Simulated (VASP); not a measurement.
# Bi3S2 in VASP: further runs, part 2 of 2

VASP 6.6.1. The steps go on from the part before.

## Step 3: Relaxation of cell and atoms, PBE

The input, INCAR:

```
SYSTEM = Bi3S2
PREC = Accurate
ENCUT = 600
EDIFF = 1E-6
ISMEAR = 0
SIGMA = 0.01
LREAL = .False.
LASPH = .True.
NELM = 100
ALGO = Normal
ISIF = 3
LWAVE = .False.
LCHARG = .False.
GGA = PE
IBRION = 2
NSW = 100
EDIFFG = -0.01
```

The input, KPOINTS:

```
Automatic mesh
0
Gamma
  6 6 6
  0 0 0
```

The input, POSCAR:

```
Bi3S2
1.0
    4.4495773546      2.5689646835      2.2768402008
   -4.4495773546      2.5689646835      2.2768402008
    0.0000000000     -5.1379293669      2.2768402008
Bi S
3 2
Direct
    0.0000000000      0.5000000000      0.0000000000
    0.0000000000      0.0000000000      0.5000000000
    0.5000000000      0.0000000000      0.0000000000
    0.6869600143      0.6869600143      0.6869600143
    0.3130399857      0.3130399857      0.3130399857
```

Potentials or basis: VASP PAW PBE potentials, release 64 (Bi_d, S).

Run with:

```bash
$ cat potpaw_PBE.64/Bi_d/POTCAR potpaw_PBE.64/S/POTCAR > POTCAR
$ mpirun -np 1 vasp_std > vasp.out
```

OUTCAR:

```text
SYSTEM = Bi3S2
   PREC = Accurate
   ENCUT = 600
   EDIFF = 1E-6
   ISMEAR = 0
   LREAL = .False.
   LASPH = .True.
   NELM = 100
   ISIF = 3
   GGA = PE
   IBRION = 2
   NSW = 100
   EDIFFG = -0.01

 ion  position               nearest neighbor table
   1  0.000  0.500  0.000-   4 2.76   5 2.76   2 3.43   2 3.43   3 3.43   3 3.43
   2  0.000  0.000  0.500-   4 2.76   5 2.76   1 3.43   3 3.43   1 3.43   3 3.43
   3  0.500  0.000  0.000-   4 2.76   5 2.76   2 3.43   2 3.43   1 3.43   1 3.43
   4  0.687  0.687  0.687-   5 2.55   3 2.76   1 2.76   2 2.76
   5  0.313  0.313  0.313-   4 2.55   3 2.76   1 2.76   2 2.76

  LATTYP: Found a trigonal (rhomboedric) cell.
 ALAT       =     5.6198148973
 COS(alpha) =    -0.2537862298

  Lattice vectors:

 A1 = (   4.4495773546,   2.5689646835,   2.2768402008)
 A2 = (  -4.4495773546,   2.5689646835,   2.2768402008)
 A3 = (   0.0000000000,  -5.1379293669,   2.2768402008)

Analysis of symmetry for initial positions (statically):
=====================================================================
 Subroutine PRICEL returns:
 Original cell was already a primitive cell.

 Routine SETGRP: Setting up the symmetry group for a
 trigonal (rhombohedral) supercell.

 Subroutine GETGRP returns: Found 12 space group operations
 (whereof 12 operations were pure point group operations)
 out of a pool of 12 trial point group operations.

The static configuration has the point symmetry D_3d.

Analysis of symmetry for dynamics (positions and initial velocities):
[... 276 lines left out ...]
  FREE ENERGIE OF THE ION-ELECTRON SYSTEM (eV)
  ---------------------------------------------------
  free  energy   TOTEN  =       -19.7430573749 eV

  energy  without entropy=      -19.7423743274  energy(sigma->0) =      -19.74271585

 E-fermi :   5.3741     XC(G=0):  -9.1223

 val. band max:        5.3737304414   @ k =   0.5000   0.3333   0.0000
 cond. band min:       5.3822965870   @ k =   0.3333   0.0000   0.0000
 fundamental gap:      0.0085661457
 Fermi energy:         5.3741292755

 k-point     1 :       0.0000    0.0000    0.0000
  band No.  band energies     occupation
      1     -17.6369      2.00000
      2     -17.6022      2.00000
      3     -17.6022      2.00000
      4     -17.5729      2.00000
      5     -17.5432      2.00000
      6     -17.5432      2.00000
[... 877 lines left out ...]
     33       8.0322      0.00000
     34       8.3365      0.00000

 [... further k-points ...]

[... ionic steps 4 to 20 ...]

--------------------------------------- Ionic step       21  -------------------------------------------

 number of electron      57.0000005 magnetization

------------------------ aborting loop because EDIFF is reached ----------------------------------------
[... 73 lines left out ...]
--------------------------------------- Ionic step       23  -------------------------------------------

 number of electron      57.0000006 magnetization

 Free energy of the ion-electron system (eV)
  ---------------------------------------------------
  ext. energy  EPLUGINS =         0.00000000
  ---------------------------------------------------
  free energy    TOTEN  =       -19.88492095 eV

  energy without entropy =      -19.88471741  energy(sigma->0) =      -19.88481918

 E-fermi :   5.6678     XC(G=0):  -9.2553

 val. band max:        5.6476775315   @ k =  -0.3333   0.3333   0.1667
 cond. band min:       5.6745496491   @ k =   0.5000   0.3333   0.0000
 fundamental gap:      0.0268721175
 Fermi energy:         5.6677719923

 k-point     1 :       0.0000    0.0000    0.0000
  band No.  band energies     occupation
      1     -17.3662      2.00000
      2     -17.3368      2.00000
      3     -17.3368      2.00000
      4     -17.3008      2.00000
      5     -17.2699      2.00000
      6     -17.2699      2.00000
[... 911 lines left out ...]
  FREE ENERGIE OF THE ION-ELECTRON SYSTEM (eV)
  ---------------------------------------------------
  free  energy   TOTEN  =       -19.8849209540 eV

  energy  without entropy=      -19.8847174130  energy(sigma->0) =      -19.88481918

 reached required accuracy - stopping structural energy minimisation
```

OSZICAR:

```text
N       E                     dE             d eps       ncg     rms          rms(c)
DAV:   1     0.660149550009E+03    0.66015E+03   -0.30647E+04  2176   0.200E+03
[... 220 lines left out ...]
       N       E                     dE             d eps       ncg     rms          rms(c)
DAV:   1    -0.198853758273E+02   -0.51907E-03   -0.29715E-02  2188   0.104E+00    0.178E-01
DAV:   2    -0.198851271663E+02    0.24866E-03   -0.17010E-03  2734   0.456E-01    0.761E-02
DAV:   3    -0.198849377873E+02    0.18938E-03   -0.21671E-04  3062   0.182E-01    0.295E-02
DAV:   4    -0.198849211330E+02    0.16654E-04   -0.13532E-04  3122   0.914E-02    0.812E-03
DAV:   5    -0.198849214367E+02   -0.30365E-06   -0.18195E-05  2366   0.458E-02    0.685E-03
DAV:   6    -0.198849209540E+02    0.48267E-06   -0.66003E-07  1168   0.101E-02
  23 F= -.19884921E+02 E0= -.19884819E+02  d E =-.260826E-03
```

CONTCAR:

```text
Bi3S2
   1.00000000000000
     4.6236512073975664    2.6694662692708797    2.0781428167178042
    -4.6236512073975664    2.6694662692708797    2.0781428167178042
    -0.0000000000000000   -5.3389325384466719    2.0781428167278895
  Bi              S
     3     2
Direct
     0.0000000000000000    0.5000000000000000    0.0000000000000000
     0.0000000000000000    0.0000000000000000    0.5000000000000000
     0.5000000000000000    0.0000000000000000    0.0000000000000000
     0.6729482793733749    0.6729482793733749    0.6729482793733820
     0.3270517206266252    0.3270517206266252    0.3270517206266179

  0.00000000E+00  0.00000000E+00  0.00000000E+00
  0.00000000E+00  0.00000000E+00  0.00000000E+00
  0.00000000E+00  0.00000000E+00  0.00000000E+00
  0.00000000E+00  0.00000000E+00  0.00000000E+00
  0.00000000E+00  0.00000000E+00  0.00000000E+00
```

Wall time 21 min (1 thread of Intel Xeon 6975P-C (Granite Rapids), shared host); peak memory 0.43 GiB.

What came out:

```
Free energy                           : -19.8849 eV
Relaxed volume                        : 30.78 Å³/atom
Relaxed cell                          : a = 5.729 Å, b = 5.729 Å, c = 5.729 Å, α = 107.62°, β = 107.62°, γ = 107.62°
Space group after relaxing (to 0.1 Å) : R-3m (No. 166)
Energy gained by relaxing             : 37.3 meV/atom
Ionic steps                           : 23
Pressure after relaxing               : 0.0 GPa
Band gap on the k mesh                : zero (an odd number of electrons rules out a gap without spin polarisation)
```

The path:
| step | energy change (eV) | largest force (eV/Å) | pressure (GPa) | volume (Å³) |
| --- | --- | --- | --- | --- |
| 1 | 0.0000 | 0.2197 | 0.05 | 156.16 |
| 2 | -0.0094 | 0.2232 | -0.13 | 156.39 |
| 3 | -0.0445 | 0.3957 | -0.62 | 157.07 |
| 4 | -0.1429 | 0.3539 | -1.23 | 158.26 |
| 5 | 0.3239 | 4.6067 | 0.91 | 159.97 |
| 6 | -0.1512 | 0.2848 | -1.28 | 158.44 |
| 7 | -0.1592 | 0.1760 | -1.11 | 159.01 |
| 8 | -0.1631 | 0.0060 | -1.25 | 158.80 |
| 9 | -0.1665 | 0.0733 | -1.03 | 158.32 |
| 10 | -0.1674 | 0.1774 | -0.86 | 157.92 |
| 11 | -0.1702 | 0.1582 | -0.76 | 157.51 |
| 12 | -0.1766 | 0.1258 | -0.48 | 156.30 |
| 13 | -0.1807 | 0.0296 | 0.17 | 153.88 |
| 14 | -0.1810 | 0.0710 | -0.01 | 154.50 |
| 15 | -0.1810 | 0.0637 | 0.01 | 154.40 |
| 16 | -0.1814 | 0.0585 | 0.02 | 154.39 |
| 17 | -0.1823 | 0.0436 | 0.00 | 154.34 |
| 18 | -0.1839 | 0.0219 | 0.00 | 154.25 |
| 19 | -0.1858 | 0.0224 | -0.01 | 154.06 |
| 20 | -0.1839 | 0.1185 | -0.06 | 153.63 |
| 21 | -0.1861 | 0.0457 | -0.01 | 153.96 |
| 22 | -0.1863 | 0.0254 | 0.01 | 153.87 |
| 23 | -0.1864 | 0.0008 | 0.00 | 153.90 |

Final structure:
```yaml
crystal:
  lattice:
    - [4.62365, 2.66947, 2.07814]
    - [-4.62365, 2.66947, 2.07814]
    - [0.00000, -5.33893, 2.07814]
  atoms:
    - { symbol: Bi, position: [0.00000, 0.50000, 0.00000] }
    - { symbol: Bi, position: [0.00000, 0.00000, 0.50000] }
    - { symbol: Bi, position: [0.50000, 0.00000, 0.00000] }
    - { symbol: S, position: [0.67295, 0.67295, 0.67295] }
    - { symbol: S, position: [0.32705, 0.32705, 0.32705] }
```

Levels at points of the mesh, in eV from the Fermi level:
| k point | band 26 | band 27 | band 28 | band 29 | band 30 | band 31 |
| --- | --- | --- | --- | --- | --- | --- |
| (0.00, 0.00, 0.00) | -2.50 | -1.53 | -1.53 | 0.75 | 1.61 | 1.61 |
| (0.50, 0.00, 0.00) | -2.23 | -1.08 | -1.01 | -0.17 | 0.03 | 1.06 |
| (0.50, 0.50, 0.00) | -1.81 | -0.47 | -0.40 | -0.31 | 0.36 | 1.45 |
| (0.50, 0.50, 0.50) | -2.56 | -1.33 | -1.33 | 1.00 | 2.23 | 2.42 |

Caveat: spin-orbit coupling is left out, which moves the levels of the heavy elements.

The gap in the log of VASP goes by the Fermi energy; the results here count the filled bands.